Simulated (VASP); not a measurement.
# Pt in VASP: a series of runs, part 2 of 2

VASP 6.6.1. The steps go on from the part before.

### Step 3. Single point, PBE

This run uses another cell than the first one.

File INCAR:

```
SYSTEM = Pt
PREC = Accurate
ENCUT = 400
EDIFF = 1E-6
ISMEAR = -1
SIGMA = 0.02
LREAL = .FALSE.
LASPH = .TRUE.
NELM = 120
ALGO = Normal
ISIF = 2
LWAVE = .FALSE.
LCHARG = .FALSE.
LDIPOL = .TRUE.
IDIPOL = 3
DIPOL = 0.5 0.5 0.462
GGA = PE
NBANDS = 11
GGA_COMPAT = .FALSE.
NELMDL = -8
```

File KPOINTS:

```
regular mesh
0
G
  14 14 1
  0 0 0
```

File POSCAR:

```
Pt
1.0
    2.5218313502      0.0000000000      0.0000000000
    0.0000000000      2.5218313502      0.0000000000
    0.0000000000      0.0000000000     23.8000000000
Pt
1
Direct
    0.0000000000      0.0000000000      0.4621848740
```

Potentials or basis: VASP PAW PBE potentials, release 64 (Pt).

Started as:

```sh
$ cat potpaw_PBE.64/Pt/POTCAR > POTCAR
$ mpirun -np 1 vasp_std > vasp.out
```

OUTCAR:

```text
SYSTEM = Pt
   PREC = Accurate
   ENCUT = 400
   EDIFF = 1E-6
   ISMEAR = -1
   LREAL = .FALSE.
   LASPH = .TRUE.
   NELM = 120
   ISIF = 2
   GGA = PE
   NELMDL = -8

 ion  position               nearest neighbor table
   1  0.000  0.000  0.462-

  LATTYP: Found a simple tetragonal cell.
 ALAT       =     2.5218313502
 C/A-ratio  =     9.4375859028

  Lattice vectors:

 A1 = (   2.5218313502,   0.0000000000,   0.0000000000)
 A2 = (   0.0000000000,   2.5218313502,   0.0000000000)
 A3 = (   0.0000000000,   0.0000000000,  23.8000000000)

Analysis of symmetry for initial positions (statically):
=====================================================================
 Subroutine PRICEL returns:
 Original cell was already a primitive cell.

 Routine SETGRP: Setting up the symmetry group for a
 simple tetragonal supercell.

 Subroutine GETGRP returns: Found 16 space group operations
 (whereof  8 operations were pure point group operations)
 out of a pool of 16 trial point group operations.

The static configuration has the point symmetry C_4v.
 The point group associated with its full space group is D_4h.

Analysis of symmetry for dynamics (positions and initial velocities):
=====================================================================
 Subroutine PRICEL returns:
 Original cell was already a primitive cell.

 Routine SETGRP: Setting up the symmetry group for a
 simple tetragonal supercell.

 Subroutine GETGRP returns: Found 16 space group operations
 (whereof  8 operations were pure point group operations)
 out of a pool of 16 trial point group operations.

The dynamic configuration has the point symmetry C_4v.
 The point group associated with its full space group is D_4h.

 Subroutine INISYM returns: Found 16 space group operations
 (whereof  8 operations are pure point group operations),
 and found     1 'primitive' translations

----------------------------------------------------------------------------------------

                                     Primitive cell

  volume of cell :     151.3593

  direct lattice vectors                    reciprocal lattice vectors
     2.521831350  0.000000000  0.000000000     0.396537223  0.000000000  0.000000000
     0.000000000  2.521831350  0.000000000     0.000000000  0.396537223  0.000000000
     0.000000000  0.000000000 23.800000000     0.000000000  0.000000000  0.042016807

  length of vectors
     2.521831350  2.521831350 23.800000000     0.396537223  0.396537223  0.042016807

  position of ions in fractional coordinates (direct lattice)
     0.000000000  0.000000000  0.462184874

  ion indices of the primitive-cell ions
   primitive index   ion index
                 1           1

----------------------------------------------------------------------------------------

 KPOINTS: regular mesh

Automatic generation of k-mesh.
 Grid dimensions read from file:
 generate k-points for:   14   14    1

 Generating k-lattice:

  Cartesian coordinates                     Fractional coordinates (reciprocal lattice)
     0.028324087  0.000000000  0.000000000     0.071428571  0.000000000  0.000000000
     0.000000000  0.028324087  0.000000000     0.000000000  0.071428571  0.000000000
[... 42 lines left out ...]
   total plane-waves  NPLWV =  40960
   dimension x,y,z NGX =    16 NGY =   16 NGZ =  160
   dimension x,y,z NGXF=    32 NGYF=   32 NGZF=  320
   ions per type =               1
   NGX,Y,Z   is equivalent  to a cutoff of  10.55, 10.55, 11.18 a.u.
   NGXF,Y,Z  is equivalent  to a cutoff of  21.10, 21.10, 22.35 a.u.
 SYSTEM =  Pt
   PREC   = accura    normal or accurate (medium, high low for compatibility)
   ISTART =      0    job   : 0-new  1-cont  2-samecut
   ICHARG =      2    charge: 1-file 2-atom 10-const
   ISPIN  =      1    spin polarized calculation?
   LNONCOLLINEAR =      F non collinear calculations
   LSORBIT =      F    spin-orbit coupling
   LASPH  =      T    aspherical Exc in radial PAW
   ENCUT  =  400.0 eV  29.40 Ry    5.42 a.u.   4.11  4.11 38.81*2*pi/ulx,y,z
   NELM   =    120;   NELMIN=  2; NELMDL= -8     # of ELM steps
   EDIFF  = 0.1E-05   stopping-criterion for ELM
   LREAL  =      F    real-space projection
   EDIFFG = 0.1E-04   stopping-criterion for IOM
   NSW    =      0    number of steps for IOM
   IBRION =     -1    ionic relax: 0-MD 1-quasi-New 2-CG
   NFREE  =      0    steps in history (QN), initial steepest desc. (CG)
   ISIF   =      2    stress and relaxation
   ISYM   =      2    0-nonsym 1-usesym 2-fastsym
   POTIM  = 0.5000    time-step for ionic-motion
   TEBEG  =    0.0;   TEEND  =   0.0 temperature during run
   PSTRESS=    0.0 pullay stress
   NELECT =      10.0000    total number of electrons
   NUPDOWN=      -1.0000    fix difference up-down
   EMIN   =  10.00;   EMAX   =-10.00  energy-range for DOS
   EFERMI =   0.00;   METHOD = LEGACY
   ISMEAR =    -1;   SIGMA  =   0.02  broadening in eV -4-tet -1-fermi 0-gaus
   EFERMI_NEDOS =   21; number of points for ismear=-14 and -15
   IALGO  =     38    algorithm
   IMIX   =      4    mixing-type and parameters
     AMIX     =   0.40;   BMIX     =  1.00
     AMIX_MAG =   1.60;   BMIX_MAG =  1.00
  volume/ion in A,a.u.               =     151.36      1021.42
  Fermi-wavevector in a.u.,A,eV,Ry     =   0.661818  1.250654  5.959391  0.438003
  Thomas-Fermi vector in A             =   1.734695
   LORBIT       =      0    0 simple, 1 ext, 2 COOP (PROOUT), +10 PAW based schemes
   GGA     = PE    functional components
   LHFCALC =     F    Hartree Fock is set to
   AEXX    =    0.0000 exact exchange contribution
   IVDW    =     0    specifies the selected vdW correction
   LEPSILON=     F    determine dielectric tensor
   LRPA    =     F    only Hartree local field effects (RPA)
 non-spin polarized calculation
  energy-cutoff  :      400.00
  volume of cell :      151.36
 maximum number of plane-waves:      2784
   NGX =  9   NGY =  9   NGZ = 77

 dipolmoment           0.000000      0.000000      0.000035 electrons x Angstroem

 number of electron      10.0000008 magnetization

 dipolmoment           0.000000      0.000000     -0.000007 electrons x Angstroem

 Free energy of the ion-electron system (eV)
  ---------------------------------------------------
  ext. energy  EPLUGINS =         0.00000000
  ---------------------------------------------------
  free energy    TOTEN  =        -4.76825702 eV

  energy without entropy =       -4.76628104  energy(sigma->0) =       -4.76726903

 E-fermi :  -4.4950     XC(G=0):  -2.0755

 val. band max:       -4.5267922439   @ k =   0.2857   0.0714   0.0000
 cond. band min:      -4.4896483222   @ k =   0.0000   0.0000   0.0000
 fundamental gap:      0.0371439216
 Fermi energy:        -4.4949705475

 k-point     1 :       0.0000    0.0000    0.0000
  band No.  band energies     occupation
      1     -11.6084      2.00000
      2     -10.3746      2.00000
      3      -6.7529      2.00000
      4      -4.4896      0.86772
      5      -4.4896      0.86772
      6      -3.5567      0.00000
      7      -2.7307      0.00000
      8       1.3976      0.00000
      9       1.7953      0.00000
     10       1.8414      0.00000
     11       2.7231      0.00000
[... 309 lines left out ...]
 k-point    24 :       0.3571    0.2143    0.0000
  band No.  band energies     occupation
      1      -8.3597      2.00000
      2      -7.5658      2.00000
      3      -7.3657      2.00000
      4      -5.8004      2.00000
      5      -5.4113      2.00000
      6      -3.5859      0.00000
      7       3.0104      0.00000
      8       5.3251      0.00000
      9       5.8940      0.00000
     10       6.0125      0.00000
     11       6.1136      0.00000

 [... further k-points ...]

------------------------ aborting loop because EDIFF is reached ----------------------------------------

 vacuum level on the upper side and lower side of the slab       (xc-potential included)        -0.206        -0.209

  FORCE on cell =-STRESS in cart. coord.  units (eV):
  Direction    XX          YY          ZZ          XY          YZ          ZX
  --------------------------------------------------------------------------------------
  -------------------------------------------------------------------------------------
  Total       -0.0909012     -0.0909012     -0.0118087      0.0000000     -0.0000000      0.0000000
  in kB       -0.9622133     -0.9622133     -0.1249981      0.0000000     -0.0000000      0.0000000
  external PRESSURE =      -0.6831415 kB  Pullay stress =       0.0000000 kB

 VOLUME and BASIS-vectors are now :
 -----------------------------------------------------------------------------
  energy-cutoff  :      400.00
  volume of cell :      151.36
      direct lattice vectors                 reciprocal lattice vectors
     2.521831350  0.000000000  0.000000000     0.396537223  0.000000000  0.000000000
     0.000000000  2.521831350  0.000000000     0.000000000  0.396537223  0.000000000
     0.000000000  0.000000000 23.800000000     0.000000000  0.000000000  0.042016807

 POSITION                                       TOTAL-FORCE (eV/Angst)
 -----------------------------------------------------------------------------------
      0.00000      0.00000     11.00000         0.000000      0.000000      0.000000
 -----------------------------------------------------------------------------------
    total drift:                               -0.000000      0.000000     -0.000101

  FREE ENERGIE OF THE ION-ELECTRON SYSTEM (eV)
  ---------------------------------------------------
  free  energy   TOTEN  =        -4.7682570233 eV

  energy  without entropy=       -4.7662810429  energy(sigma->0) =       -4.76726903

 vacuum level on the upper side and lower side of the slab         1.548         1.546
```

OSZICAR:

```text
N       E                     dE             d eps       ncg     rms          rms(c)
DAV:   1     0.579672649319E+02    0.57967E+02   -0.28976E+03   792   0.518E+02
DAV:   2    -0.278325410348E+01   -0.60751E+02   -0.53729E+02  1265   0.102E+02
DAV:   3    -0.508461139722E+01   -0.23014E+01   -0.22463E+01   994   0.265E+01
DAV:   4    -0.510776911783E+01   -0.23158E-01   -0.23064E-01   935   0.263E+00
DAV:   5    -0.510815646209E+01   -0.38734E-03   -0.38730E-03   949   0.373E-01
DAV:   6    -0.510816841123E+01   -0.11949E-04   -0.11949E-04  1013   0.613E-02
DAV:   7    -0.510816884847E+01   -0.43724E-06   -0.43714E-06   914   0.101E-02
DAV:   8    -0.510816887327E+01   -0.24798E-07   -0.25162E-07   703   0.212E-03    0.774E+00
DAV:   9    -0.478906499865E+01    0.31910E+00   -0.12475E+00   873   0.712E+00    0.452E+00
DAV:  10    -0.477018957298E+01    0.18875E-01   -0.58729E-02   845   0.148E+00    0.178E+00
DAV:  11    -0.476822209278E+01    0.19675E-02   -0.36045E-03   838   0.426E-01    0.141E-01
DAV:  12    -0.476816623240E+01    0.55860E-04   -0.21213E-04   984   0.902E-02    0.319E-02
DAV:  13    -0.476820322786E+01   -0.36995E-04   -0.38578E-05   906   0.349E-02    0.799E-03
DAV:  14    -0.476821853536E+01   -0.15308E-04   -0.20988E-06   953   0.927E-03    0.355E-03
DAV:  15    -0.476823637994E+01   -0.17845E-04   -0.15575E-06   900   0.552E-03    0.116E-03
DAV:  16    -0.476824195140E+01   -0.55715E-05   -0.20583E-07   942   0.192E-03    0.946E-04
DAV:  17    -0.476825490627E+01   -0.12955E-04   -0.25113E-06   891   0.441E-03    0.362E-04
DAV:  18    -0.476825635911E+01   -0.14528E-05   -0.22741E-08   864   0.733E-04    0.110E-04
DAV:  19    -0.476825702330E+01   -0.66419E-06   -0.84964E-09   831   0.315E-04
   1 F= -.47682570E+01 E0= -.47672690E+01  d E =-.197598E-02
```

Run time: 21 s. Hardware: 1 thread of Intel Xeon 8481C, shared host; peak memory 0.2 GiB.

What came out:

```
Free energy            : -4.7683 eV
Band gap on the k mesh : zero (bands 5 and 6 overlap by 3.74 eV)
```

Caveat: spin-orbit coupling is left out, which moves the levels of the heavy elements.

The gap in the log of VASP goes by the Fermi energy; the results here count the filled bands.